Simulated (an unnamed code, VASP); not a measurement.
**One calculation of TaMo2Au2, two programs**

File INCAR:

```
SYSTEM = TaMo2Au2
PREC = Accurate
ENCUT = 600
EDIFF = 1E-7
ISMEAR = 0
SIGMA = 0.1
LREAL = .FALSE.
LASPH = .TRUE.
NELM = 100
ALGO = Fast
ISIF = 3
LWAVE = .FALSE.
LCHARG = .FALSE.
GGA = PE
IBRION = 2
NSW = 90
EDIFFG = -0.04
```

KPOINTS

```
Automatic mesh
0
G
  6 6 2
  0 0 0
```

The input POSCAR:

```
TaMo2Au2
1.0
    2.0445155100     -3.3934852700      0.0000000000
    2.0445155100      3.3934852700      0.0000000000
    0.0000000000      0.0000000000      7.6191471800
Ta Mo Au
1 2 2
Direct
    0.0000000000      0.0000000000      0.5000000000
    0.0000000000      0.0000000000      0.1281477700
    0.0000000000      0.0000000000      0.8718522300
    0.0000000000      0.5000000000      0.5000000000
    0.5000000000      0.0000000000      0.5000000000
```

Input for the unnamed code:

```yaml
crystal:
  lattice:
    - [2.04451551, -3.39348527, 0.0]
    - [2.04451551, 3.39348527, 0.0]
    - [0.0, 0.0, 7.61914718]
  atoms:
    - { symbol: Ta, position: [0.0, 0.0, 0.5] }
    - { symbol: Mo, position: [0.0, 0.0, 0.12814777] }
    - { symbol: Mo, position: [0.0, 0.0, 0.87185223] }
    - { symbol: Au, position: [0.0, 0.5, 0.5] }
    - { symbol: Au, position: [0.5, 0.0, 0.5] }
basis:
  ecutwfc: 420
kpoints:
  mp_grid: { grid: [6, 6, 2] }
hamiltonian:
  xc: pbe
scf:
  occupations: { method: gaussian, width: 0.1 }
  lower_state_search: "off"
output:
  forces: true
  stress: true
  eigenvalues: true
relax:
  adjacent_minimum: "off"
  f_tol: 0.04
  max_steps: 70
  cell: { stress_tol: 0.4 }
```

Alike in both runs: task relaxation of cell and atoms; functional PBE; k mesh 6 × 6 × 2; occupations gaussian, width 0.1 eV; no spin polarisation.

```csv
,VASP,unnamed code
version,VASP 6.6.1,unnamed code
potentials or method,"VASP PAW PBE potentials, release 64 (Ta_pv, Mo_sv, Au)","scalar-relativistic, plane waves, PAW"
plane-wave cutoff (eV),600,420
valence electrons in the cell,61,79
```

VASP gave:

| Quantity | Value |
| --- | --- |
| gap on the k mesh at the Fermi level, each at its own relaxed structure (eV) | none |
| relaxed volume (Å³/atom) | 34.88 |
| relaxed length of the cell vector where the two differ most in proportion (Å) | 7.265 |

Problem. Estimate the unnamed code's values.

Solution. gap on the k mesh at the Fermi level, each at its own relaxed structure (eV): none; relaxed volume (Å³/atom): 35.48; relaxed length of the cell vector where the two differ most in proportion (Å): 7.397.

A gap of «none» marks a metal or a gap that the smearing closes. VASP's potentials hold 61 valence electrons a cell and the unnamed code's 79, so a difference there can come from the potentials and not from the codes.

The k mesh is coarse, so the values compare programs but aren't converged. Neither program's run includes spin-orbit coupling. Noted on VASP's run: the volume moved by over 15 %.

Run times:

|  | unnamed code | VASP |
| --- | --- | --- |
| wall time | 273 s | not given |
| run on | 1 thread | 1 core |
| processor | Arm Neoverse N1 | Intel Xeon Platinum 8259CL (Skylake/Cascade Lake) |
| launch command | `dft run input.yaml --threads 1 --pin off --max-ram 2560MiB --backend cpu --events-out ev --progress --plain --runs-dir out` | `mpirun -np 1 vasp_std > vasp.out` |

Each run was timed once on a host shared with other jobs, which can slow it. The unnamed code's time covers its whole relaxation, of 14 steps. The unnamed code was a development build.
